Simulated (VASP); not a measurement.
Input of a VASP 6.6.1 run:

The input INCAR:

```
ALGO = Normal ; DIPOL = 0.5 0.5 0.377
EDIFF = 1E-6 ; ENCUT = 400
GGA = PE ; GGA_COMPAT = False
IDIPOL = 3 ; ISIF = 2
ISMEAR = 0 ; IVDW = 12
LASPH = True ; LCHARG = False
LDIPOL = True ; LREAL = False
LWAVE = False ; NBANDS = 26
NELM = 120 ; NELMDL = -8
PREC = Accurate ; SIGMA = 0.05
```

The input KPOINTS:

```
k-points
0
Gamma
  6 6 1
```

POSCAR

```
GaSb
1.0
    4.3491655207      0.0000000000      0.0000000000
   -2.1745827604      3.7664878262      0.0000000000
    0.0000000000      0.0000000000     18.9102906451
Ga Sb
2 2
Direct
    0.3333333333      0.6666666667      0.2752546442
    1.5555555556      0.7777777778      0.5161364692
    0.6666666667      0.3333333333      0.2379656709
    1.2222222222      1.1111111111      0.4788474959
```

Potentials or basis: VASP PAW PBE potentials, release 64 (Ga_d, Sb).

Run with:

```bash
$ cat potpaw_PBE.64/Ga_d/POTCAR potpaw_PBE.64/Sb/POTCAR > POTCAR
$ mpirun -np 1 vasp_std > vasp.out
```

Question: What does it give for the largest force?

Answer: 0.180 eV/Å.

Question: Predict the band gap on the k mesh.

Answer: 0.46 eV (least direct gap 0.47 eV).

Question: Estimate the dispersion energy per atom.

Answer: -0.190 eV.

Forces on the atoms (eV/Å):
```
Ga  -0.018 -0.010  0.148
Ga   0.019  0.011  0.015
Sb   0.037  0.021  0.011
Sb  -0.038 -0.022 -0.175
```

Caveat: the cell differs from its parent crystal (layers slid over each other); semilocal functionals underestimate gaps, and a narrow one can read as zero; spin-orbit coupling is left out, which moves the levels of the heavy elements.

The PBE+D3(BJ) single point behind this (4 atoms in its input) took 2 min on one MPI rank of Intel Xeon 8481C. The host was shared, so the time is rough.
